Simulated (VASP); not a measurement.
# TePb (NiAs type) (P6_3/mmc) in VASP: relaxation of cell and atoms with PBE

Aim: the relaxation of cell and atoms of TePb (NiAs type) with PBE.

All numbers are computed with VASP 6.6.1; they aren't measurements. Logs are shortened: lines on timing, memory, paths and dates and some standing lists are left out, and cuts for length are marked.

**1. The cell of the first run**

It takes space group P6_3/mmc (No. 194, hexagonal). The conventional cell has a = 4.196 Å, b = 4.196 Å, c = 6.503 Å, α = 90.00°, β = 90.00°, γ = 120.00°. Within 3.8 Å of Pb (site symmetry -3m) lie 6 Te at 2.92 Å and 2 Pb at 3.25 Å. Te (site symmetry -6m2) has 6 Pb at 2.92 Å within 3.8 Å.

**2. Relaxation of cell and atoms, PBE, target pressure 31 GPa, at which the enthalpy is minimised**

The input, INCAR:

```
SYSTEM = TePb
  ALGO = Normal
  EDIFF = 1E-7
  EDIFFG = -0.005
  ENCUT = 600
  GGA = PE
  IBRION = 2
  ISIF = 3
  ISMEAR = -1
  LASPH = .TRUE.
  LCHARG = .FALSE.
  LREAL = .FALSE.
  LWAVE = .FALSE.
  NELM = 100
  NSW = 60
  PREC = Accurate
  PSTRESS = 310.0
  SIGMA = 0.1
```

The input, KPOINTS:

```
k-points
0
G
  9 9 5
  0 0 0
```

The input, POSCAR:

```
TePb
1.0
    4.1955047506      0.0000000000      0.0000000000
   -2.0977523753      3.6334136957      0.0000000000
    0.0000000000      0.0000000000      6.5030323634
Pb Te
2 2
Direct
    0.0000000000      0.0000000000      0.0000000000
    0.0000000000      0.0000000000      0.5000000000
    0.3333333333      0.6666666667      0.2500000000
    0.6666666667      0.3333333333      0.7500000000
```

Potentials or basis: VASP PAW PBE potentials, release 64 (Pb_d, Te).

Launch:

```bash
cat potpaw_PBE.64/Pb_d/POTCAR potpaw_PBE.64/Te/POTCAR > POTCAR
mpirun -np 1 vasp_std > vasp.out
```

OUTCAR:

```text
SYSTEM = TePb
   EDIFF = 1E-7
   EDIFFG = -0.005
   ENCUT = 600
   GGA = PE
   IBRION = 2
   ISIF = 3
   ISMEAR = -1
   LASPH = .TRUE.
   LREAL = .FALSE.
   NELM = 100
   NSW = 60
   PREC = Accurate
   PSTRESS = 310.0

 ion  position               nearest neighbor table
   1  0.000  0.000  0.000-   3 2.92   4 2.92   3 2.92   4 2.92   4 2.92   3 2.92   2 3.25   2 3.25

   2  0.000  0.000  0.500-   3 2.92   4 2.92   3 2.92   4 2.92   4 2.92   3 2.92   1 3.25   1 3.25

   3  0.333  0.667  0.250-   1 2.92   2 2.92   1 2.92   2 2.92   1 2.92   2 2.92
   4  0.667  0.333  0.750-   1 2.92   2 2.92   1 2.92   2 2.92   1 2.92   2 2.92

  LATTYP: Found a hexagonal cell.
 ALAT       =     4.1955047506
 C/A-ratio  =     1.5500000000

  Lattice vectors:

 A1 = (   4.1955047506,   0.0000000000,   0.0000000000)
 A2 = (  -2.0977523753,   3.6334136957,   0.0000000000)
 A3 = (   0.0000000000,   0.0000000000,   6.5030323634)

Analysis of symmetry for initial positions (statically):
=====================================================================
 Subroutine PRICEL returns:
 Original cell was already a primitive cell.

 Routine SETGRP: Setting up the symmetry group for a
 hexagonal supercell.

 Subroutine GETGRP returns: Found 24 space group operations
 (whereof 12 operations were pure point group operations)
 out of a pool of 24 trial point group operations.

The static configuration has the point symmetry D_3d.
 The point group associated with its full space group is D_6h.

Analysis of symmetry for dynamics (positions and initial velocities):
=====================================================================
 Subroutine PRICEL returns:
 Original cell was already a primitive cell.

 Routine SETGRP: Setting up the symmetry group for a
 hexagonal supercell.

 Subroutine GETGRP returns: Found 24 space group operations
 (whereof 12 operations were pure point group operations)
 out of a pool of 24 trial point group operations.

The dynamic configuration has the point symmetry D_3d.
 The point group associated with its full space group is D_6h.

 Subroutine INISYM returns: Found 24 space group operations
 (whereof 12 operations are pure point group operations),
 and found     1 'primitive' translations

----------------------------------------------------------------------------------------

                                     Primitive cell

  volume of cell :      99.1323

  direct lattice vectors                    reciprocal lattice vectors
     4.195504751  0.000000000  0.000000000     0.238350344  0.137611635  0.000000000
    -2.097752375  3.633413696  0.000000000     0.000000000  0.275223270  0.000000000
     0.000000000  0.000000000  6.503032363     0.000000000  0.000000000  0.153774415

  length of vectors
     4.195504751  4.195504751  6.503032363     0.275223270  0.275223270  0.153774415

  position of ions in fractional coordinates (direct lattice)
     0.000000000  0.000000000  0.000000000
     0.000000000  0.000000000  0.500000000
     0.333333333  0.666666667  0.250000000
     0.666666667  0.333333333  0.750000000

  ion indices of the primitive-cell ions
   primitive index   ion index
                 1           1
                 2           2
                 3           3
                 4           4

----------------------------------------------------------------------------------------

 KPOINTS: k-points

Automatic generation of k-mesh.
 Grid dimensions read from file:
 generate k-points for:    9    9    5

 Generating k-lattice:

  Cartesian coordinates                     Fractional coordinates (reciprocal lattice)
     0.026483372  0.015290182  0.000000000     0.111111111  0.000000000  0.000000000
     0.000000000  0.030580363  0.000000000     0.000000000  0.111111111  0.000000000
     0.000000000  0.000000000  0.030754883     0.000000000  0.000000000  0.200000000

  Length of vectors
     0.030580363  0.030580363  0.030754883

  Shift w.r.t. Gamma in fractional coordinates (k-lattice)
     0.000000000  0.000000000  0.000000000

 Subroutine IBZKPT returns following result:
 ===========================================

 Found     36 irreducible k-points:

 Following reciprocal coordinates:
            Coordinates               Weight
  0.000000  0.000000  0.000000      1.000000
  0.111111  0.000000  0.000000      6.000000
  0.222222  0.000000  0.000000      6.000000
  0.333333 -0.000000  0.000000      6.000000
  0.444444  0.000000  0.000000      6.000000
  0.111111  0.111111  0.000000      6.000000
[... 16 lines left out ...]
  0.333333  0.222222  0.200000     24.000000
  0.333333  0.333333  0.200000      4.000000
 [... further k-points ...]
   k-points           NKPTS =     36   k-points in BZ     NKDIM =     36   number of bands    NBANDS=     24
   number of dos      NEDOS =    301   number of ions     NIONS =      4
   total plane-waves  NPLWV =  69984
   dimension x,y,z NGX =    36 NGY =   36 NGZ =   54
   dimension x,y,z NGXF=    72 NGYF=   72 NGZF=  108
   ions per type =               2   2
   NGX,Y,Z   is equivalent  to a cutoff of  14.26, 14.26, 13.80 a.u.
   NGXF,Y,Z  is equivalent  to a cutoff of  28.53, 28.53, 27.61 a.u.
 SYSTEM =  TePb
   PREC   = accura    normal or accurate (medium, high low for compatibility)
   ISTART =      0    job   : 0-new  1-cont  2-samecut
   ICHARG =      2    charge: 1-file 2-atom 10-const
   ISPIN  =      1    spin polarized calculation?
   LNONCOLLINEAR =      F non collinear calculations
   LSORBIT =      F    spin-orbit coupling
   LASPH  =      T    aspherical Exc in radial PAW
   ENCUT  =  600.0 eV  44.10 Ry    6.64 a.u.   8.38  8.38 12.99*2*pi/ulx,y,z
   NELM   =    100;   NELMIN=  2; NELMDL= -5     # of ELM steps
   EDIFF  = 0.1E-06   stopping-criterion for ELM
   LREAL  =      F    real-space projection
   EDIFFG = -.5E-02   stopping-criterion for IOM
   NSW    =     60    number of steps for IOM
   IBRION =      2    ionic relax: 0-MD 1-quasi-New 2-CG
   NFREE  =      1    steps in history (QN), initial steepest desc. (CG)
   ISIF   =      3    stress and relaxation
   ISYM   =      2    0-nonsym 1-usesym 2-fastsym
   POTIM  = 0.5000    time-step for ionic-motion
   TEBEG  =    0.0;   TEEND  =   0.0 temperature during run
   PSTRESS=  310.0 pullay stress
   NELECT =      40.0000    total number of electrons
   NUPDOWN=      -1.0000    fix difference up-down
   EMIN   =  10.00;   EMAX   =-10.00  energy-range for DOS
   EFERMI =   0.00;   METHOD = LEGACY
   ISMEAR =    -1;   SIGMA  =   0.10  broadening in eV -4-tet -1-fermi 0-gaus
   EFERMI_NEDOS =   21; number of points for ismear=-14 and -15
   IALGO  =     38    algorithm
   IMIX   =      4    mixing-type and parameters
     AMIX     =   0.40;   BMIX     =  1.00
     AMIX_MAG =   1.60;   BMIX_MAG =  1.00
  volume/ion in A,a.u.               =      24.78       167.24
  Fermi-wavevector in a.u.,A,eV,Ry     =   1.209734  2.286066 19.911528  1.463456
  Thomas-Fermi vector in A             =   2.345302
   LORBIT       =      0    0 simple, 1 ext, 2 COOP (PROOUT), +10 PAW based schemes
   GGA     = PE    functional components
   LHFCALC =     F    Hartree Fock is set to
   AEXX    =    0.0000 exact exchange contribution
   IVDW    =     0    specifies the selected vdW correction
   LEPSILON=     F    determine dielectric tensor
   LRPA    =     F    only Hartree local field effects (RPA)
 conjugate gradient relaxation of ions
 non-spin polarized calculation
  energy-cutoff  :      600.00
  volume of cell :       99.13
 maximum number of plane-waves:      3355
 NGX is ok and might be reduce to    36

--------------------------------------- Ionic step        1  -------------------------------------------

 number of electron      39.9999999 magnetization

 Free energy of the ion-electron system (eV)
  ---------------------------------------------------
  ext. energy  EPLUGINS =         0.00000000
  ---------------------------------------------------
  free energy    TOTEN  =       -11.41080420 eV

  energy without entropy =      -11.38444253  energy(sigma->0) =      -11.39762336

------------------------ aborting loop because EDIFF is reached ----------------------------------------

  FORCE on cell =-STRESS in cart. coord.  units (eV):
  Direction    XX          YY          ZZ          XY          YZ          ZX
  --------------------------------------------------------------------------------------
  -------------------------------------------------------------------------------------
  Total       19.2038838     19.2038838     23.0916989      0.0000000      0.0000000      0.0000000
  in kB      310.3735269    310.3735269    373.2084666      0.0000000      0.0000000      0.0000000
  external PRESSURE =      21.3185068 kB  Pullay stress =     310.0000000 kB
[... 103 lines left out ...]
  energy  without entropy=      -12.1814086916  energy(sigma->0) =      -12.19254535

  enthalpy is  TOTEN    =         7.6987555880 eV   P V=       19.9024375920

 E-fermi :   9.9075     XC(G=0): -10.6292

 val. band max:        9.8832860155   @ k =   0.4444   0.0000   0.0000
 cond. band min:       9.9097387859   @ k =   0.3333   0.2222   0.4000
 fundamental gap:      0.0264527704
 Fermi energy:         9.9075276154

 k-point     1 :       0.0000    0.0000    0.0000
  band No.  band energies     occupation
      1      -7.8070      2.00000
      2      -7.7657      2.00000
      3      -7.7657      2.00000
      4      -7.6893      2.00000
      5      -7.6893      2.00000
      6      -7.6578      2.00000
[... 637 lines left out ...]
     23      13.2251      0.00000
     24      14.6642      0.00000

 [... further k-points ...]

[... ionic steps 4 to 23 ...]

--------------------------------------- Ionic step       24  -------------------------------------------

 number of electron      40.0000029 magnetization

------------------------ aborting loop because EDIFF is reached ----------------------------------------
[... 75 lines left out ...]
--------------------------------------- Ionic step       26  -------------------------------------------

 number of electron      40.0000027 magnetization

 Free energy of the ion-electron system (eV)
  ---------------------------------------------------
  ext. energy  EPLUGINS =         0.00000000
  ---------------------------------------------------
  free energy    TOTEN  =       -10.70908639 eV

  energy without entropy =      -10.64088063  energy(sigma->0) =      -10.67498351

 E-fermi :  11.4237     XC(G=0): -11.4877

 val. band max:       11.4060232855   @ k =   0.2222   0.1111   0.2000
 cond. band min:      11.4335536347   @ k =   0.4444   0.0000   0.2000
 fundamental gap:      0.0275303492
 Fermi energy:        11.4237152421

 k-point     1 :       0.0000    0.0000    0.0000
  band No.  band energies     occupation
      1      -6.1499      2.00000
      2      -6.1023      2.00000
      3      -5.9605      2.00000
      4      -5.9605      2.00000
      5      -5.9592      2.00000
      6      -5.9592      2.00000
[... 637 lines left out ...]
     23      12.3785      0.00014
     24      12.4683      0.00006

 [... further k-points ...]

------------------------ aborting loop because EDIFF is reached ----------------------------------------

  FORCE on cell =-STRESS in cart. coord.  units (eV):
  Direction    XX          YY          ZZ          XY          YZ          ZX
  --------------------------------------------------------------------------------------
  -------------------------------------------------------------------------------------
  Total       17.1910815     17.1910815     17.2001283     -0.0000000      0.0000000      0.0000000
  in kB      309.8904766    309.8904765    310.0535578     -0.0000000      0.0000000      0.0000000
  external PRESSURE =      -0.0551630 kB  Pullay stress =     310.0000000 kB
[... 23 lines left out ...]
  energy  without entropy=      -10.6408806320  energy(sigma->0) =      -10.67498351

  enthalpy is  TOTEN    =         6.4880708482 eV   P V=       17.1971572341

 reached required accuracy - stopping structural energy minimisation
```

Wall time 15 min (1 thread of AMD EPYC 9R45 (Zen 5), shared host); peak memory 0.3 GiB.

What came out:

- Free energy: -10.7091 eV
- Relaxed volume: 22.22 Å³/atom
- Relaxed cell: a = 3.161 Å, b = 3.161 Å, c = 10.271 Å, α = 90.00°, β = 90.00°, γ = 120.00°
- Space group after relaxing (to 0.1 Å): P6_3/mmc (No. 194)
- Energy change on relaxing (the run minimises the enthalpy): +175.4 meV/atom
- Ionic steps: 26
- Pressure after relaxing: 31.0 GPa
- Band gap on the k mesh: zero (bands 20 and 21 overlap by 5.28 eV)

Step by step:
| step | energy change (eV) | largest force (eV/Å) | pressure (GPa) | volume (Å³) |
| --- | --- | --- | --- | --- |
| 1 | 0.0000 | 0.0000 | 33.13 | 99.13 |
| 2 | -0.9825 | 0.0000 | 25.96 | 103.87 |
| 3 | -0.7929 | 0.0000 | 27.37 | 102.86 |
| 4 | -0.8245 | 0.0000 | 27.42 | 102.68 |
| 5 | -0.8619 | 0.0000 | 27.53 | 101.83 |
| 6 | -0.6812 | 0.0000 | 27.44 | 98.95 |
| 7 | 0.9362 | 0.0000 | 33.14 | 89.14 |
| 8 | 32.9864 | 0.0000 | 278.23 | 59.08 |
| 9 | 1.0336 | 0.0000 | 33.97 | 88.42 |
| 10 | 5.7756 | 0.0000 | 75.51 | 74.84 |
| 11 | 1.4035 | 0.0000 | 37.57 | 86.05 |
| 12 | 2.2344 | 0.0000 | 45.89 | 82.42 |
| 13 | 2.0407 | 0.0000 | 44.05 | 83.13 |
| 14 | 1.9323 | 0.0000 | 42.96 | 83.51 |
| 15 | 1.8680 | 0.0000 | 42.16 | 83.82 |
| 16 | 1.7404 | 0.0000 | 40.96 | 84.30 |
| 17 | 1.3791 | 0.0000 | 37.55 | 85.74 |
| 18 | 0.7476 | 0.0000 | 31.45 | 88.64 |
| 19 | 0.7110 | 0.0000 | 31.09 | 88.83 |
| 20 | 0.6914 | 0.0000 | 30.90 | 88.93 |
| 21 | 0.6942 | 0.0000 | 30.93 | 88.92 |
| 22 | 0.7026 | 0.0000 | 31.02 | 88.88 |
| 23 | 0.7194 | 0.0000 | 31.17 | 88.79 |
| 24 | 0.7083 | 0.0000 | 31.06 | 88.85 |
| 25 | 0.7066 | 0.0000 | 31.04 | 88.85 |
| 26 | 0.7017 | 0.0000 | 30.99 | 88.88 |

Final structure:
```cif
data_structure
_symmetry_space_group_name_H-M 'P 1'
_symmetry_Int_Tables_number 1
_cell_length_a 3.1610
_cell_length_b 3.1610
_cell_length_c 10.2712
_cell_angle_alpha 90.000
_cell_angle_beta 90.000
_cell_angle_gamma 120.000
_cell_volume 88.88
loop_
_atom_site_label
_atom_site_type_symbol
_atom_site_fract_x
_atom_site_fract_y
_atom_site_fract_z
_atom_site_occupancy
Pb1 Pb 0.00000 0.00000 0.00000 1
Pb2 Pb 0.00000 0.00000 0.50000 1
Te1 Te 0.33333 0.66667 0.25000 1
Te2 Te 0.66667 0.33333 0.75000 1
```

Levels at points of the mesh, in eV from the Fermi level:
| k point | band 16 | band 17 | band 18 | band 19 | band 20 | band 21 | band 22 | band 23 | band 24 |
| --- | --- | --- | --- | --- | --- | --- | --- | --- | --- |
| (0.00, 0.00, 0.00) | -1.07 | 0.23 | 3.32 | 3.32 | 3.55 | 3.55 | 7.41 | 8.05 | 8.08 |

Caveat: the cell is relaxed towards a set pressure, so the run minimises the enthalpy, not the energy; a cell axis changed by over 15 % at a fixed basis, so the end point is rough; spin-orbit coupling is left out, which moves the levels of the heavy elements.

The gap in the log of VASP goes by the Fermi energy; the results here count the filled bands.